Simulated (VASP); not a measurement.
# KMgF3 (Pm-3m) in VASP: single point with PBE

Aim: the single point of KMgF3 with PBE.

Program: VASP 6.6.1. These are calculated values, not measurements. Logs are shortened: lines on timing, memory, paths and dates and some standing lists are left out, and cuts for length are marked.

## 1. The cell of the first run

The structure is cubic, space group Pm-3m (No. 221). The conventional cell has a = 3.986 Å, b = 3.986 Å, c = 3.986 Å, α = 90.00°, β = 90.00°, γ = 90.00°. K (site symmetry m-3m) has 12 F at 2.82 Å and 8 Mg at 3.45 Å within 3.7 Å. Mg (site symmetry m-3m) has 6 F at 1.99 Å within 2.6 Å. Within 2.6 Å of F (site symmetry 4/mmm) lie 2 Mg at 1.99 Å.

## 2. Single point, PBE

File INCAR:

```
SYSTEM = KMgF3
PREC = Accurate
ENCUT = 600
EDIFF = 1E-6
ISMEAR = -1
SIGMA = 0.05
LREAL = .FALSE.
LASPH = .TRUE.
NELM = 120
ALGO = Normal
ISIF = 2
LWAVE = .FALSE.
LCHARG = .FALSE.
GGA = PE
NBANDS = 24
GGA_COMPAT = .FALSE.
```

File KPOINTS:

```
regular mesh
0
G
  6 6 6
  0 0 0
```

File POSCAR:

```
KMgF3
1.0
    3.9859000000      0.0000000000      0.0000000000
    0.0000000000      3.9859000000      0.0000000000
    0.0000000000      0.0000000000      3.9859000000
K Mg F
1 1 3
Direct
    0.5000000000      0.5000000000      0.5000000000
    0.0000000000      0.0000000000      0.0000000000
    0.0000000000      0.0000000000      0.5000000000
    0.0000000000      0.5000000000      0.0000000000
    0.5000000000      0.0000000000      0.0000000000
```

Potentials or basis: VASP PAW PBE potentials, release 64 (K_sv, Mg, F).

The run is started by

```bash
> cat potpaw_PBE.64/K_sv/POTCAR potpaw_PBE.64/Mg/POTCAR potpaw_PBE.64/F/POTCAR > POTCAR
> mpirun -np 1 vasp_std > vasp.out
```

OUTCAR:

```text
SYSTEM = KMgF3
   PREC = Accurate
   ENCUT = 600
   EDIFF = 1E-6
   ISMEAR = -1
   LREAL = .FALSE.
   LASPH = .TRUE.
   NELM = 120
   ISIF = 2
   GGA = PE

 ion  position               nearest neighbor table
   1  0.500  0.500  0.500-   3 2.82   4 2.82   5 2.82   4 2.82   5 2.82   3 2.82   5 2.82   5 2.82
                             3 2.82   4 2.82   4 2.82   3 2.82   2 3.45   2 3.45   2 3.45   2 3.45
   2  0.000  0.000  0.000-   3 1.99   4 1.99   5 1.99   3 1.99   4 1.99   5 1.99   1 3.45   1 3.45
                             1 3.45   1 3.45   1 3.45   1 3.45   1 3.45   1 3.45
   3  0.000  0.000  0.500-   2 1.99   2 1.99   1 2.82   1 2.82   1 2.82   1 2.82
   4  0.000  0.500  0.000-   2 1.99   2 1.99   1 2.82   1 2.82   1 2.82   1 2.82
   5  0.500  0.000  0.000-   2 1.99   2 1.99   1 2.82   1 2.82   1 2.82   1 2.82

  LATTYP: Found a simple cubic cell.
 ALAT       =     3.9859000000

  Lattice vectors:

 A1 = (   3.9859000000,   0.0000000000,   0.0000000000)
 A2 = (   0.0000000000,   3.9859000000,   0.0000000000)
 A3 = (   0.0000000000,   0.0000000000,   3.9859000000)

Analysis of symmetry for initial positions (statically):
=====================================================================
 Subroutine PRICEL returns:
 Original cell was already a primitive cell.

 Routine SETGRP: Setting up the symmetry group for a
 simple cubic supercell.

 Subroutine GETGRP returns: Found 48 space group operations
 (whereof 48 operations were pure point group operations)
 out of a pool of 48 trial point group operations.

The static configuration has the point symmetry O_h .

Analysis of symmetry for dynamics (positions and initial velocities):
=====================================================================
 Subroutine PRICEL returns:
 Original cell was already a primitive cell.

 Routine SETGRP: Setting up the symmetry group for a
 simple cubic supercell.

 Subroutine GETGRP returns: Found 48 space group operations
 (whereof 48 operations were pure point group operations)
 out of a pool of 48 trial point group operations.

The dynamic configuration has the point symmetry O_h .

 Subroutine INISYM returns: Found 48 space group operations
 (whereof 48 operations are pure point group operations),
 and found     1 'primitive' translations

----------------------------------------------------------------------------------------

                                     Primitive cell

  volume of cell :      63.3256

  direct lattice vectors                    reciprocal lattice vectors
     3.985900000  0.000000000  0.000000000     0.250884367  0.000000000  0.000000000
     0.000000000  3.985900000  0.000000000     0.000000000  0.250884367  0.000000000
     0.000000000  0.000000000  3.985900000     0.000000000  0.000000000  0.250884367

  length of vectors
     3.985900000  3.985900000  3.985900000     0.250884367  0.250884367  0.250884367

  position of ions in fractional coordinates (direct lattice)
     0.500000000  0.500000000  0.500000000
     0.000000000  0.000000000  0.000000000
     0.000000000  0.000000000  0.500000000
     0.000000000  0.500000000  0.000000000
     0.500000000  0.000000000  0.000000000

  ion indices of the primitive-cell ions
   primitive index   ion index
                 1           1
                 2           2
                 3           3
                 4           4
                 5           5

----------------------------------------------------------------------------------------

 KPOINTS: regular mesh

Automatic generation of k-mesh.
 Grid dimensions read from file:
 generate k-points for:    6    6    6

 Generating k-lattice:

  Cartesian coordinates                     Fractional coordinates (reciprocal lattice)
     0.041814061  0.000000000  0.000000000     0.166666667  0.000000000  0.000000000
     0.000000000  0.041814061  0.000000000     0.000000000  0.166666667  0.000000000
     0.000000000  0.000000000  0.041814061     0.000000000  0.000000000  0.166666667

  Length of vectors
     0.041814061  0.041814061  0.041814061

  Shift w.r.t. Gamma in fractional coordinates (k-lattice)
     0.000000000  0.000000000  0.000000000

 Subroutine IBZKPT returns following result:
 ===========================================

 Found     20 irreducible k-points:

 Following reciprocal coordinates:
            Coordinates               Weight
  0.000000  0.000000  0.000000      1.000000
  0.166667  0.000000  0.000000      6.000000
  0.333333  0.000000  0.000000      6.000000
  0.500000  0.000000  0.000000      3.000000
  0.166667  0.166667  0.000000     12.000000
  0.333333  0.166667  0.000000     24.000000
[... 12 lines left out ...]
  0.500000  0.500000  0.333333      6.000000
  0.500000  0.500000  0.500000      1.000000
   k-points           NKPTS =     20   k-points in BZ     NKDIM =     20   number of bands    NBANDS=     24
   number of dos      NEDOS =    301   number of ions     NIONS =      5
   total plane-waves  NPLWV =  32768
   dimension x,y,z NGX =    32 NGY =   32 NGZ =   32
   dimension x,y,z NGXF=    64 NGYF=   64 NGZF=   64
   ions per type =               1   1   3
   NGX,Y,Z   is equivalent  to a cutoff of  13.35, 13.35, 13.35 a.u.
   NGXF,Y,Z  is equivalent  to a cutoff of  26.69, 26.69, 26.69 a.u.
 SYSTEM =  KMgF3
   PREC   = accura    normal or accurate (medium, high low for compatibility)
   ISTART =      0    job   : 0-new  1-cont  2-samecut
   ICHARG =      2    charge: 1-file 2-atom 10-const
   ISPIN  =      1    spin polarized calculation?
   LNONCOLLINEAR =      F non collinear calculations
   LSORBIT =      F    spin-orbit coupling
   LASPH  =      T    aspherical Exc in radial PAW
   ENCUT  =  600.0 eV  44.10 Ry    6.64 a.u.   7.96  7.96  7.96*2*pi/ulx,y,z
   NELM   =    120;   NELMIN=  2; NELMDL= -5     # of ELM steps
   EDIFF  = 0.1E-05   stopping-criterion for ELM
   LREAL  =      F    real-space projection
   EDIFFG = 0.1E-04   stopping-criterion for IOM
   NSW    =      0    number of steps for IOM
   IBRION =     -1    ionic relax: 0-MD 1-quasi-New 2-CG
   NFREE  =      0    steps in history (QN), initial steepest desc. (CG)
   ISIF   =      2    stress and relaxation
   ISYM   =      2    0-nonsym 1-usesym 2-fastsym
   POTIM  = 0.5000    time-step for ionic-motion
   TEBEG  =    0.0;   TEEND  =   0.0 temperature during run
   PSTRESS=    0.0 pullay stress
   NELECT =      32.0000    total number of electrons
   NUPDOWN=      -1.0000    fix difference up-down
   EMIN   =  10.00;   EMAX   =-10.00  energy-range for DOS
   EFERMI =   0.00;   METHOD = LEGACY
   ISMEAR =    -1;   SIGMA  =   0.05  broadening in eV -4-tet -1-fermi 0-gaus
   EFERMI_NEDOS =   21; number of points for ismear=-14 and -15
   IALGO  =     38    algorithm
   IMIX   =      4    mixing-type and parameters
     AMIX     =   0.40;   BMIX     =  1.00
     AMIX_MAG =   1.60;   BMIX_MAG =  1.00
  volume/ion in A,a.u.               =      12.67        85.47
  Fermi-wavevector in a.u.,A,eV,Ry     =   1.303962  2.464132 23.134232  1.700318
  Thomas-Fermi vector in A             =   2.434930
   LORBIT       =      0    0 simple, 1 ext, 2 COOP (PROOUT), +10 PAW based schemes
   GGA     = PE    functional components
   LHFCALC =     F    Hartree Fock is set to
   AEXX    =    0.0000 exact exchange contribution
   IVDW    =     0    specifies the selected vdW correction
   LEPSILON=     F    determine dielectric tensor
   LRPA    =     F    only Hartree local field effects (RPA)
 non-spin polarized calculation
  energy-cutoff  :      600.00
  volume of cell :       63.33
 maximum number of plane-waves:      2176
 NGX is ok and might be reduce to    32

 number of electron      32.0000010 magnetization

 Free energy of the ion-electron system (eV)
  ---------------------------------------------------
  ext. energy  EPLUGINS =         0.00000000
  ---------------------------------------------------
  free energy    TOTEN  =       -24.42215871 eV

  energy without entropy =      -24.42215871  energy(sigma->0) =      -24.42215871

 E-fermi :  -0.5052     XC(G=0):  -9.6840

 val. band max:       -1.6042344811   @ k =   0.5000   0.5000   0.5000
 cond. band min:       5.7023630442   @ k =   0.0000   0.0000   0.0000
 fundamental gap:      7.3065975253
 Fermi energy:        -0.5051694816

 k-point     1 :       0.0000    0.0000    0.0000
  band No.  band energies     occupation
      1     -27.2555      2.00000
      2     -21.7233      2.00000
      3     -21.0688      2.00000
      4     -21.0688      2.00000
      5     -10.7482      2.00000
      6     -10.7482      2.00000
[... 16 lines left out ...]
     23      12.4130      0.00000
     24      15.3170      0.00000

 k-point     2 :       0.1667    0.0000    0.0000
  band No.  band energies     occupation
      1     -27.2485      2.00000
      2     -21.6931      2.00000
      3     -21.1060      2.00000
      4     -21.0667      2.00000
      5     -10.7445      2.00000
      6     -10.7344      2.00000
[... 16 lines left out ...]
     23      12.4075      0.00000
     24      15.1898      0.00000

 k-point     3 :       0.3333    0.0000    0.0000
  band No.  band energies     occupation
      1     -27.2343      2.00000
      2     -21.6190      2.00000
      3     -21.1938      2.00000
      4     -21.0625      2.00000
      5     -10.7372      2.00000
      6     -10.7066      2.00000
[... 16 lines left out ...]
     23      12.3611      0.00000
     24      14.7833      0.00000

 k-point     4 :       0.5000    0.0000    0.0000
  band No.  band energies     occupation
      1     -27.2272      2.00000
      2     -21.5685      2.00000
      3     -21.2513      2.00000
      4     -21.0604      2.00000
      5     -10.7337      2.00000
      6     -10.6926      2.00000
[... 16 lines left out ...]
     23      12.8168      0.00000
     24      13.9099      0.00000

 k-point     5 :       0.1667    0.1667    0.0000
  band No.  band energies     occupation
      1     -27.2419      2.00000
      2     -21.6615      2.00000
      3     -21.1208      2.00000
      4     -21.0850      2.00000
      5     -10.7648      2.00000
      6     -10.7212      2.00000
[... 16 lines left out ...]
     23      12.4455      0.00000
     24      14.5885      0.00000

 k-point     6 :       0.3333    0.1667    0.0000
  band No.  band energies     occupation
      1     -27.2288      2.00000
      2     -21.5834      2.00000
      3     -21.1984      2.00000
      4     -21.0886      2.00000
      5     -10.7676      2.00000
      6     -10.7136      2.00000
[... 16 lines left out ...]
     23      12.4722      0.00000
     24      14.1314      0.00000
[... 271 lines left out ...]
 k-point    17 :       0.3333    0.3333    0.3333
  band No.  band energies     occupation
      1     -27.2048      2.00000
      2     -21.3948      2.00000
      3     -21.2092      2.00000
      4     -21.2092      2.00000
      5     -10.8559      2.00000
      6     -10.8559      2.00000
[... 16 lines left out ...]
     23      13.3297      0.00000
     24      14.1213      0.00000

 k-point    18 :       0.5000    0.3333    0.3333
  band No.  band energies     occupation
      1     -27.2006      2.00000
      2     -21.3334      2.00000
      3     -21.2591      2.00000
      4     -21.2048      2.00000
      5     -10.8799      2.00000
      6     -10.8737      2.00000
[... 16 lines left out ...]
     23      12.7864      0.00000
     24      13.7573      0.00000

 k-point    19 :       0.5000    0.5000    0.3333
  band No.  band energies     occupation
      1     -27.1967      2.00000
      2     -21.2646      2.00000
      3     -21.2566      2.00000
      4     -21.2566      2.00000
      5     -10.9060      2.00000
      6     -10.9060      2.00000
[... 16 lines left out ...]
     23      13.1644      0.00000
     24      13.1644      0.00000

 k-point    20 :       0.5000    0.5000    0.5000
  band No.  band energies     occupation
      1     -27.1933      2.00000
      2     -21.2515      2.00000
      3     -21.2515      2.00000
      4     -21.2515      2.00000
      5     -10.9335      2.00000
      6     -10.9335      2.00000
[... 16 lines left out ...]
     23      13.5583      0.00000
     24      13.5583      0.00000

------------------------ aborting loop because EDIFF is reached ----------------------------------------

  FORCE on cell =-STRESS in cart. coord.  units (eV):
  Direction    XX          YY          ZZ          XY          YZ          ZX
  --------------------------------------------------------------------------------------
  -------------------------------------------------------------------------------------
  Total        1.2767702      1.2767702      1.2767702      0.0000000      0.0000000      0.0000000
  in kB       32.3030933     32.3030933     32.3030933      0.0000000      0.0000000      0.0000000
  external PRESSURE =      32.3030933 kB  Pullay stress =       0.0000000 kB

 VOLUME and BASIS-vectors are now :
 -----------------------------------------------------------------------------
  energy-cutoff  :      600.00
  volume of cell :       63.33
      direct lattice vectors                 reciprocal lattice vectors
     3.985900000  0.000000000  0.000000000     0.250884367  0.000000000  0.000000000
     0.000000000  3.985900000  0.000000000     0.000000000  0.250884367  0.000000000
     0.000000000  0.000000000  3.985900000     0.000000000  0.000000000  0.250884367

 POSITION                                       TOTAL-FORCE (eV/Angst)
 -----------------------------------------------------------------------------------
      1.99295      1.99295      1.99295         0.000000      0.000000      0.000000
      0.00000      0.00000      0.00000         0.000000      0.000000      0.000000
      0.00000      0.00000      1.99295         0.000000      0.000000      0.000000
      0.00000      1.99295      0.00000         0.000000      0.000000      0.000000
      1.99295      0.00000      0.00000         0.000000      0.000000      0.000000
 -----------------------------------------------------------------------------------
    total drift:                                0.000000      0.000000     -0.000000

  FREE ENERGIE OF THE ION-ELECTRON SYSTEM (eV)
  ---------------------------------------------------
  free  energy   TOTEN  =       -24.4221587124 eV

  energy  without entropy=      -24.4221587123  energy(sigma->0) =      -24.42215871
```

It took 21 s on 1 thread of Intel Xeon Platinum 8259CL at 2.50GHz (Skylake/Cascade Lake), shared host; peak memory 0.19 GiB.

What came out:

| Item | Value |
| --- | --- |
| Free energy | -24.4222 eV |
| Pressure | 3.2 GPa |
| Band gap on the k mesh | 7.31 eV (least direct gap 7.63 eV) |

Levels at points of the mesh, in eV from the valence-band top:
```
           k point  band 13  band 14  band 15  band 16  band 17  band 18  band 19  band 20
(0.00, 0.00, 0.00)    -0.62    -0.32    -0.32    -0.32     7.31    10.08    10.08    12.24
(0.50, 0.00, 0.00)    -0.86    -0.86    -0.53    -0.53    10.12    10.45    11.12    12.82
(0.50, 0.50, 0.00)    -1.04    -0.89    -0.89    -0.02    10.92    11.70    12.63    12.63
(0.50, 0.50, 0.50)    -1.12     0.00     0.00     0.00    10.45    10.45    10.45    14.00
```

Caveat: the cell stands under pressure.
